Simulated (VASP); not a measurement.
# KTaO3 (Pm-3m) in VASP: notebook

Aim: see how the results for KTaO3 move with the level of theory and the settings. Levels: PBEsol, r2SCAN. Tasks: single point.

Everything below comes from runs of VASP 6.6.1. Logs are shortened: lines on timing, memory, paths and dates and some standing lists are left out, and cuts for length are marked.

## Step 1: The cell of the first run

Symmetry: Pm-3m, No. 221, cubic system. The conventional cell has a = 3.985 Å, b = 3.985 Å, c = 3.985 Å, α = 90.00°, β = 90.00°, γ = 90.00°. K (site symmetry m-3m) has 12 O at 2.82 Å and 8 Ta at 3.45 Å within 3.7 Å. Ta (site symmetry m-3m) has 6 O at 1.99 Å within 2.6 Å. Within 2.6 Å of O (site symmetry 4/mmm) lie 2 Ta at 1.99 Å.

## Step 2: Single point, PBEsol

File INCAR:

```
SYSTEM = KTaO3
PREC = Accurate
ENCUT = 600
EDIFF = 1E-6
ISMEAR = 0
SIGMA = 0.02
LREAL = .False.
LASPH = .True.
NELM = 120
ALGO = Normal
ISIF = 2
LWAVE = .False.
LCHARG = .False.
GGA = PS
NBANDS = 27
GGA_COMPAT = .False.
```

File KPOINTS:

```
regular mesh
0
Gamma
  8 8 8
  0 0 0
```

File POSCAR:

```
KTaO3
1.0
    3.9853843309      0.0000000000      0.0000000000
    0.0000000000      3.9853843309      0.0000000000
    0.0000000000      0.0000000000      3.9853843309
K Ta O
1 1 3
Direct
    0.5000000000      0.5000000000      0.5000000000
    0.0000000000      0.0000000000      0.0000000000
    0.5000000000      0.0000000000      0.0000000000
    0.0000000000      0.5000000000      0.0000000000
    0.0000000000      0.0000000000      0.5000000000
```

Potentials or basis: VASP PAW PBE potentials, release 64 (K_sv, Ta_pv, O).

Run with:

```console
cat potpaw_PBE.64/K_sv/POTCAR potpaw_PBE.64/Ta_pv/POTCAR potpaw_PBE.64/O/POTCAR > POTCAR
mpirun -np 1 vasp_std > vasp.out
```

OUTCAR:

```text
SYSTEM = KTaO3
   PREC = Accurate
   ENCUT = 600
   EDIFF = 1E-6
   ISMEAR = 0
   LREAL = .False.
   LASPH = .True.
   NELM = 120
   ISIF = 2
   GGA = PS

 ion  position               nearest neighbor table
   1  0.500  0.500  0.500-   3 2.82   4 2.82   5 2.82   3 2.82   4 2.82   3 2.82   5 2.82   3 2.82
                             4 2.82   5 2.82   4 2.82   5 2.82   2 3.45   2 3.45   2 3.45   2 3.45
   2  0.000  0.000  0.000-   3 1.99   4 1.99   5 1.99   5 1.99   4 1.99   3 1.99   1 3.45   1 3.45
                             1 3.45   1 3.45   1 3.45   1 3.45   1 3.45   1 3.45
   3  0.500  0.000  0.000-   2 1.99   2 1.99   1 2.82   1 2.82   1 2.82   1 2.82
   4  0.000  0.500  0.000-   2 1.99   2 1.99   1 2.82   1 2.82   1 2.82   1 2.82
   5  0.000  0.000  0.500-   2 1.99   2 1.99   1 2.82   1 2.82   1 2.82   1 2.82

  LATTYP: Found a simple cubic cell.
 ALAT       =     3.9853843309

  Lattice vectors:

 A1 = (   3.9853843309,   0.0000000000,   0.0000000000)
 A2 = (   0.0000000000,   3.9853843309,   0.0000000000)
 A3 = (   0.0000000000,   0.0000000000,   3.9853843309)

Analysis of symmetry for initial positions (statically):
=====================================================================
 Subroutine PRICEL returns:
 Original cell was already a primitive cell.

 Routine SETGRP: Setting up the symmetry group for a
 simple cubic supercell.

 Subroutine GETGRP returns: Found 48 space group operations
 (whereof 48 operations were pure point group operations)
 out of a pool of 48 trial point group operations.

The static configuration has the point symmetry O_h .

Analysis of symmetry for dynamics (positions and initial velocities):
=====================================================================
 Subroutine PRICEL returns:
 Original cell was already a primitive cell.

 Routine SETGRP: Setting up the symmetry group for a
 simple cubic supercell.

 Subroutine GETGRP returns: Found 48 space group operations
 (whereof 48 operations were pure point group operations)
 out of a pool of 48 trial point group operations.

The dynamic configuration has the point symmetry O_h .

 Subroutine INISYM returns: Found 48 space group operations
 (whereof 48 operations are pure point group operations),
 and found     1 'primitive' translations

----------------------------------------------------------------------------------------

                                     Primitive cell

  volume of cell :      63.3010

  direct lattice vectors                    reciprocal lattice vectors
     3.985384331  0.000000000  0.000000000     0.250916829  0.000000000  0.000000000
     0.000000000  3.985384331  0.000000000     0.000000000  0.250916829  0.000000000
     0.000000000  0.000000000  3.985384331     0.000000000  0.000000000  0.250916829

  length of vectors
     3.985384331  3.985384331  3.985384331     0.250916829  0.250916829  0.250916829

  position of ions in fractional coordinates (direct lattice)
     0.500000000  0.500000000  0.500000000
     0.000000000  0.000000000  0.000000000
     0.500000000  0.000000000  0.000000000
     0.000000000  0.500000000  0.000000000
     0.000000000  0.000000000  0.500000000

  ion indices of the primitive-cell ions
   primitive index   ion index
                 1           1
                 2           2
                 3           3
                 4           4
                 5           5

----------------------------------------------------------------------------------------

 KPOINTS: regular mesh

Automatic generation of k-mesh.
 Grid dimensions read from file:
 generate k-points for:    8    8    8

 Generating k-lattice:

  Cartesian coordinates                     Fractional coordinates (reciprocal lattice)
     0.031364604  0.000000000  0.000000000     0.125000000  0.000000000  0.000000000
     0.000000000  0.031364604  0.000000000     0.000000000  0.125000000  0.000000000
     0.000000000  0.000000000  0.031364604     0.000000000  0.000000000  0.125000000

  Length of vectors
     0.031364604  0.031364604  0.031364604

  Shift w.r.t. Gamma in fractional coordinates (k-lattice)
     0.000000000  0.000000000  0.000000000

 Subroutine IBZKPT returns following result:
 ===========================================

 Found     35 irreducible k-points:

 Following reciprocal coordinates:
            Coordinates               Weight
  0.000000  0.000000  0.000000      1.000000
  0.125000  0.000000  0.000000      6.000000
  0.250000  0.000000  0.000000      6.000000
  0.375000  0.000000  0.000000      6.000000
  0.500000  0.000000  0.000000      3.000000
  0.125000  0.125000  0.000000     12.000000
[... 16 lines left out ...]
  0.375000  0.375000  0.125000     24.000000
  0.500000  0.375000  0.125000     24.000000
 [... further k-points ...]
   k-points           NKPTS =     35   k-points in BZ     NKDIM =     35   number of bands    NBANDS=     27
   number of dos      NEDOS =    301   number of ions     NIONS =      5
   total plane-waves  NPLWV =  32768
   dimension x,y,z NGX =    32 NGY =   32 NGZ =   32
   dimension x,y,z NGXF=    64 NGYF=   64 NGZF=   64
   ions per type =               1   1   3
   NGX,Y,Z   is equivalent  to a cutoff of  13.35, 13.35, 13.35 a.u.
   NGXF,Y,Z  is equivalent  to a cutoff of  26.70, 26.70, 26.70 a.u.
 SYSTEM =  KTaO3
   PREC   = accura    normal or accurate (medium, high low for compatibility)
   ISTART =      0    job   : 0-new  1-cont  2-samecut
   ICHARG =      2    charge: 1-file 2-atom 10-const
   ISPIN  =      1    spin polarized calculation?
   LNONCOLLINEAR =      F non collinear calculations
   LSORBIT =      F    spin-orbit coupling
   LASPH  =      T    aspherical Exc in radial PAW
   ENCUT  =  600.0 eV  44.10 Ry    6.64 a.u.   7.96  7.96  7.96*2*pi/ulx,y,z
   NELM   =    120;   NELMIN=  2; NELMDL= -5     # of ELM steps
   EDIFF  = 0.1E-05   stopping-criterion for ELM
   LREAL  =      F    real-space projection
   EDIFFG = 0.1E-04   stopping-criterion for IOM
   NSW    =      0    number of steps for IOM
   IBRION =     -1    ionic relax: 0-MD 1-quasi-New 2-CG
   NFREE  =      0    steps in history (QN), initial steepest desc. (CG)
   ISIF   =      2    stress and relaxation
   ISYM   =      2    0-nonsym 1-usesym 2-fastsym
   POTIM  = 0.5000    time-step for ionic-motion
   TEBEG  =    0.0;   TEEND  =   0.0 temperature during run
   PSTRESS=    0.0 pullay stress
   NELECT =      38.0000    total number of electrons
   NUPDOWN=      -1.0000    fix difference up-down
   EMIN   =  10.00;   EMAX   =-10.00  energy-range for DOS
   EFERMI =   0.00;   METHOD = LEGACY
   ISMEAR =     0;   SIGMA  =   0.02  broadening in eV -4-tet -1-fermi 0-gaus
   EFERMI_NEDOS =   21; number of points for ismear=-14 and -15
   IALGO  =     38    algorithm
   IMIX   =      4    mixing-type and parameters
     AMIX     =   0.40;   BMIX     =  1.00
     AMIX_MAG =   1.60;   BMIX_MAG =  1.00
  volume/ion in A,a.u.               =      12.66        85.44
  Fermi-wavevector in a.u.,A,eV,Ry     =   1.381017  2.609744 25.949155  1.907209
  Thomas-Fermi vector in A             =   2.505841
   LORBIT       =      0    0 simple, 1 ext, 2 COOP (PROOUT), +10 PAW based schemes
   GGA     = PS    functional components
   LHFCALC =     F    Hartree Fock is set to
   AEXX    =    0.0000 exact exchange contribution
   IVDW    =     0    specifies the selected vdW correction
   LEPSILON=     F    determine dielectric tensor
   LRPA    =     F    only Hartree local field effects (RPA)
 non-spin polarized calculation
 Gauss-broadening in eV      SIGMA  =   0.02
  energy-cutoff  :      600.00
  volume of cell :       63.30
 maximum number of plane-waves:      2176
 NGX is ok and might be reduce to    32

 number of electron      37.9999989 magnetization

 Free energy of the ion-electron system (eV)
  ---------------------------------------------------
  ext. energy  EPLUGINS =         0.00000000
  ---------------------------------------------------
  free energy    TOTEN  =       -42.92781630 eV

  energy without entropy =      -42.92781630  energy(sigma->0) =      -42.92781630

 E-fermi :   1.7926     XC(G=0): -11.1507

 val. band max:        1.6761236782   @ k =   0.5000   0.5000   0.5000
 cond. band min:       3.7668535411   @ k =   0.0000   0.0000   0.0000
 fundamental gap:      2.0907298630
 Fermi energy:         1.7926026237

 k-point     1 :       0.0000    0.0000    0.0000
  band No.  band energies     occupation
      1     -32.3771      2.00000
      2     -32.3771      2.00000
      3     -32.3771      2.00000
      4     -25.4390      2.00000
      5     -15.8170      2.00000
      6     -15.0889      2.00000
[... 19 lines left out ...]
     26       9.5881      0.00000
     27       9.5881      0.00000

 k-point     2 :       0.1250    0.0000    0.0000
  band No.  band energies     occupation
      1     -32.3908      2.00000
      2     -32.3766      2.00000
      3     -32.3766      2.00000
      4     -25.4346      2.00000
      5     -15.7707      2.00000
      6     -15.0854      2.00000
[... 19 lines left out ...]
     26       9.7908      0.00000
     27       9.8295      0.00000

 k-point     3 :       0.2500    0.0000    0.0000
  band No.  band energies     occupation
      1     -32.4235      2.00000
      2     -32.3753      2.00000
      3     -32.3753      2.00000
      4     -25.4239      2.00000
      5     -15.7149      2.00000
      6     -15.0769      2.00000
[... 19 lines left out ...]
     26      10.3005      0.00000
     27      10.7646      0.00000

 k-point     4 :       0.3750    0.0000    0.0000
  band No.  band energies     occupation
      1     -32.4559      2.00000
      2     -32.3740      2.00000
      3     -32.3740      2.00000
      4     -25.4133      2.00000
      5     -15.7077      2.00000
      6     -15.0683      2.00000
[... 19 lines left out ...]
     26      10.8440      0.00000
     27      12.0988      0.00000

 k-point     5 :       0.5000    0.0000    0.0000
  band No.  band energies     occupation
      1     -32.4692      2.00000
      2     -32.3735      2.00000
      3     -32.3735      2.00000
      4     -25.4090      2.00000
      5     -15.7122      2.00000
      6     -15.0648      2.00000
[... 19 lines left out ...]
     26      11.0818      0.00000
     27      12.0785      0.00000

 k-point     6 :       0.1250    0.1250    0.0000
  band No.  band energies     occupation
      1     -32.3904      2.00000
      2     -32.3900      2.00000
      3     -32.3760      2.00000
      4     -25.4305      2.00000
      5     -15.7138      2.00000
      6     -15.0354      2.00000
[... 444 lines left out ...]
      1     -32.4530      2.00000
      2     -32.4194      2.00000
      3     -32.3857      2.00000
      4     -25.4023      2.00000
      5     -15.3296      2.00000
      6     -14.7358      2.00000
[... 19 lines left out ...]
     26      11.6040      0.00000
     27      12.4702      0.00000

 k-point    22 :       0.5000    0.2500    0.1250
  band No.  band energies     occupation
      1     -32.4662      2.00000
      2     -32.4188      2.00000
      3     -32.3852      2.00000
      4     -25.3991      2.00000
      5     -15.3174      2.00000
      6     -14.7323      2.00000
[... 19 lines left out ...]
     26      11.8077      0.00000
     27      12.2817      0.00000

 k-point    23 :       0.3750    0.3750    0.1250
  band No.  band energies     occupation
      1     -32.4515      2.00000
      2     -32.4512      2.00000
      3     -32.3844      2.00000
      4     -25.3962      2.00000
      5     -15.2325      2.00000
      6     -14.4099      2.00000
[... 19 lines left out ...]
     26      12.2140      0.00000
     27      12.3782      0.00000

 k-point    24 :       0.5000    0.3750    0.1250
  band No.  band energies     occupation
      1     -32.4645      2.00000
      2     -32.4507      2.00000
      3     -32.3839      2.00000
      4     -25.3937      2.00000
      5     -15.2075      2.00000
      6     -14.3887      2.00000
[... 19 lines left out ...]
     26      12.3407      0.00000
     27      12.4093      0.00000

 [... further k-points ...]

------------------------ aborting loop because EDIFF is reached ----------------------------------------

  FORCE on cell =-STRESS in cart. coord.  units (eV):
  Direction    XX          YY          ZZ          XY          YZ          ZX
  --------------------------------------------------------------------------------------
  -------------------------------------------------------------------------------------
  Total        0.2279020      0.2279020      0.2279020      0.0000000      0.0000000     -0.0000000
  in kB        5.7683045      5.7683045      5.7683045      0.0000000      0.0000000     -0.0000000
  external PRESSURE =       5.7683045 kB  Pullay stress =       0.0000000 kB

 VOLUME and BASIS-vectors are now :
 -----------------------------------------------------------------------------
  energy-cutoff  :      600.00
  volume of cell :       63.30
      direct lattice vectors                 reciprocal lattice vectors
     3.985384331  0.000000000  0.000000000     0.250916829  0.000000000  0.000000000
     0.000000000  3.985384331  0.000000000     0.000000000  0.250916829  0.000000000
     0.000000000  0.000000000  3.985384331     0.000000000  0.000000000  0.250916829

 POSITION                                       TOTAL-FORCE (eV/Angst)
 -----------------------------------------------------------------------------------
      1.99269      1.99269      1.99269         0.000000      0.000000      0.000000
      0.00000      0.00000      0.00000         0.000000      0.000000      0.000000
      1.99269      0.00000      0.00000         0.000000      0.000000      0.000000
      0.00000      1.99269      0.00000         0.000000      0.000000      0.000000
      0.00000      0.00000      1.99269         0.000000      0.000000      0.000000
 -----------------------------------------------------------------------------------
    total drift:                                0.000000      0.000000     -0.000000

  FREE ENERGIE OF THE ION-ELECTRON SYSTEM (eV)
  ---------------------------------------------------
  free  energy   TOTEN  =       -42.9278162990 eV

  energy  without entropy=      -42.9278162990  energy(sigma->0) =      -42.92781630
```

It took 89 s on 1 thread of Oxide Virtual Turin-like, shared host; peak memory 0.19 GiB.

Results:

```yaml
Free_energy: -42.9278 eV
Pressure: 0.6 GPa
Band_gap_on_the_k_mesh: 2.09 eV (least direct gap 2.71 eV)
```

Caveat: the PAW data sets were made with another functional, which shifts forces and pressure a little; spin-orbit coupling is left out, which moves the levels of the heavy elements. A k mesh can miss the band edges.

## Step 3: Single point, r2SCAN

POSCAR is that of step 2.

File INCAR.step1:

```
PREC = Accurate
ENCUT = 660
ISMEAR = 0
SIGMA = 0.02
LREAL = F
LASPH = T
NELM = 120
NBANDS = 27
GGA = PE
ALGO = Normal
EDIFF = 1E-5
LWAVE = T
LCHARG = F
GGA_COMPAT = F
```

File INCAR.step2:

```
PREC = Accurate
ENCUT = 660
EDIFF = 1E-6
ISMEAR = 0
SIGMA = 0.02
LREAL = F
LASPH = T
NELM = 120
ALGO = Normal
ISIF = 2
LWAVE = F
LCHARG = T
METAGGA = R2SCAN
LMIXTAU = T
LELF = T
LVHAR = T
NBANDS = 27
ISTART = 1
GGA_COMPAT = F
```

File KPOINTS:

```
regular mesh
0
Gamma
  8 8 8
```

Potentials or basis: VASP PAW PBE potentials, release 64 (K_sv, Ta_pv, O).

Run with:

```console
cat potpaw_PBE.64/K_sv/POTCAR potpaw_PBE.64/Ta_pv/POTCAR potpaw_PBE.64/O/POTCAR > POTCAR
cp INCAR.step1 INCAR
mpirun -np 1 vasp_std > vasp.out
cp INCAR.step2 INCAR
mpirun -np 1 vasp_std > vasp.out
```

Wall time 7 min (1 thread of Oxide Virtual Turin-like, shared host); peak memory 0.24 GiB.

The run converged. Its results:

| Item | Value |
| --- | --- |
| Free energy | -87.1812 eV |
| Pressure | 1.5 GPa |
| Band gap on the k mesh | 2.61 eV (least direct gap 3.26 eV) |

Levels at points of the mesh, in eV from the valence-band top:
```
           k point  band 16  band 17  band 18  band 19  band 20  band 21  band 22  band 23
(0.00, 0.00, 0.00)    -1.10    -0.65    -0.65    -0.65     2.61     2.61     2.61     7.10
(0.50, 0.00, 0.00)    -2.16    -1.55    -0.89    -0.89     2.76     5.45     5.45     7.13
(0.50, 0.50, 0.00)    -1.73    -1.47    -1.47    -0.04     5.49     5.49     6.81     8.14
(0.50, 0.50, 0.50)    -3.97     0.00     0.00     0.00     6.94     6.94     6.94     9.68
```

Caveat: the PAW data sets were made with another functional, which shifts forces and pressure a little; spin-orbit coupling is left out, which moves the levels of the heavy elements.

## Step 4: Single point, PBEsol, non-collinear spin, zero start, spin-orbit coupling

File INCAR:

```
  ALGO = Normal
  EDIFF = 1E-6
  ENCUT = 600
  GGA = PS
  GGA_COMPAT = False
  ISIF = 2
  ISMEAR = 0
  LASPH = True
  LCHARG = True
  LMAXMIX = 4
  LNONCOLLINEAR = True
  LORBIT = 11
  LORBMOM = True
  LREAL = False
  LSORBIT = True
  LVHAR = True
  LWAVE = False
  MAGMOM = 0 0 0 0 0 0 0 0 0 0 0 0 0 0 0
  NBANDS = 53
  NELM = 200
  PREC = Accurate
  SIGMA = 0.02
```

File KPOINTS:

```
k-points
0
Gamma
  8 8 8
```

POSCAR is that of step 3.

Run with:

```console
cat potpaw_PBE.64/K_sv/POTCAR potpaw_PBE.64/Ta_pv/POTCAR potpaw_PBE.64/O/POTCAR > POTCAR
mpirun -np 1 vasp_ncl > vasp.out
```

Run time: 6.2 min. Hardware: 1 thread of Oxide Virtual Turin-like, shared host; peak memory 0.41 GiB.

Results (log left out):

- Free energy: -43.5370 eV
- Pressure: 0.8 GPa
- Net moment: 0.00 μB per cell
- Valence electrons inside the program's atomic spheres: K 7.60; Ta 8.80; O 5.06

Moments on the atoms (μB; x, y, z):
```
K   0.00 0.00 0.00
Ta  0.00 0.00 0.00
O   0.00 0.00 0.00
O   0.00 0.00 0.00
O   0.00 0.00 0.00
```

Caveat: the PAW data sets were made with another functional, which shifts forces and pressure a little.

## Step 5: The runs side by side

| level | spin | cutoff (eV) | gap on the mesh (eV) | pressure (GPa) |
| --- | --- | --- | --- | --- |
| PBEsol | off | 600 | 2.09 | 0.6 |
| r2SCAN | off | 660 | 2.61 | 1.5 |
| PBEsol | non-collinear, zero start, SOC | 600 | - | 0.8 |

Alike in all rows: task single point; potentials or basis VASP PAW PBE potentials, release 64 (K_sv, Ta_pv, O); cell as given; k mesh 8 × 8 × 8; smearing gaussian 0.02 eV.

The pressure there spans 0.6 GPa (PBEsol) to 1.5 GPa (r2SCAN); a positive pressure means that this level wants a larger cell, a negative one a smaller.

Caveats: the PAW data sets were made with another functional, which shifts forces and pressure a little; spin-orbit coupling is left out, which moves the levels of the heavy elements (at least some runs).

Total energies depend on the potentials used, so only differences within one code and one set of settings carry meaning.
